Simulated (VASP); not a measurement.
Write the native input for VASP 6.6.1 that does the following.

| Quantity | Value |
| --- | --- |
| Task | single point |
| Functional | r2SCAN |
| Potentials or basis | VASP PAW PBE potentials, release 64 (Fe) |
| Cutoff | 520 eV |
| k mesh | 26 × 26 × 26 |
| Occupations | fermi-dirac, width 0.1 eV |
| Spin | no spin polarisation |
| Dipole correction | no |
| Further INCAR settings | ALGO = Normal; EDIFF = 1e-07; NBANDS = 10 |

The system is Fe.

```
Fe
1.0
    -1.41757    1.41757    1.41757
     1.41757   -1.41757    1.41757
     1.41757    1.41757   -1.41757
Fe
1
Direct
  0.00000 0.00000 0.00000
```

This cell differs from its parent crystal: volume scaled by 1.12.

One way to write it, as run:

POSCAR

```
Fe
1.0
   -1.4175673240      1.4175673240      1.4175673240
    1.4175673240     -1.4175673240      1.4175673240
    1.4175673240      1.4175673240     -1.4175673240
Fe
1
Direct
    0.0000000000      0.0000000000      0.0000000000
```

INCAR.step1

```
SYSTEM = Fe
PREC     = Accurate       ! precision mode
ENCUT    = 520            ! plane-wave cutoff, eV
ISMEAR   = -1             ! smearing method
SIGMA    = 0.1            ! smearing width, eV
LREAL    = .False.        ! projectors in reciprocal space
LASPH    = .True.         ! aspherical terms in the spheres
NELM     = 60             ! most SCF steps
NBANDS   = 10             ! bands
GGA      = PE             ! functional
ALGO     = Normal         ! electronic algorithm
EDIFF    = 1E-4           ! SCF threshold, eV
LWAVE    = .True.         ! write WAVECAR
LCHARG   = .False.        ! write CHGCAR
```

INCAR.step2

```
SYSTEM = Fe
PREC     = Accurate       ! precision mode
ENCUT    = 520            ! plane-wave cutoff, eV
EDIFF    = 1E-7           ! SCF threshold, eV
ISMEAR   = -1             ! smearing method
SIGMA    = 0.1            ! smearing width, eV
LREAL    = .False.        ! projectors in reciprocal space
LASPH    = .True.         ! aspherical terms in the spheres
NELM     = 60             ! most SCF steps
ALGO     = Normal         ! electronic algorithm
ISIF     = 2              ! what is computed and relaxed
LWAVE    = .False.        ! write WAVECAR
LCHARG   = .False.        ! write CHGCAR
METAGGA  = R2SCAN         ! meta-GGA
LMIXTAU  = .True.       
NBANDS   = 10             ! bands
ISTART   = 1
```

KPOINTS

```
regular mesh
0
Gamma
  26 26 26
  0 0 0
```

Potentials or basis: VASP PAW PBE potentials, release 64 (Fe).

Command:

```bash
$ cat potpaw_PBE.64/Fe/POTCAR > POTCAR
$ cp INCAR.step1 INCAR
$ mpirun -np 1 vasp_std > vasp.out
$ cp INCAR.step2 INCAR
$ mpirun -np 1 vasp_std > vasp.out
```

Results of the run:

```json
{
 "Pressure": "-25.1 GPa",
 "Band gap on the k mesh": "zero (band 4 reaches 6.57 eV, above the bottom of band 5 at 4.74 eV)"
}
```

Caveat: the PAW data sets were made with another functional, which shifts forces and pressure a little; the run has no spin polarisation.

It took 2.8 min on 1 thread of AMD EPYC 9R45 96-Core Processor (Zen 5) (shared host), peak memory 0.14 GiB.
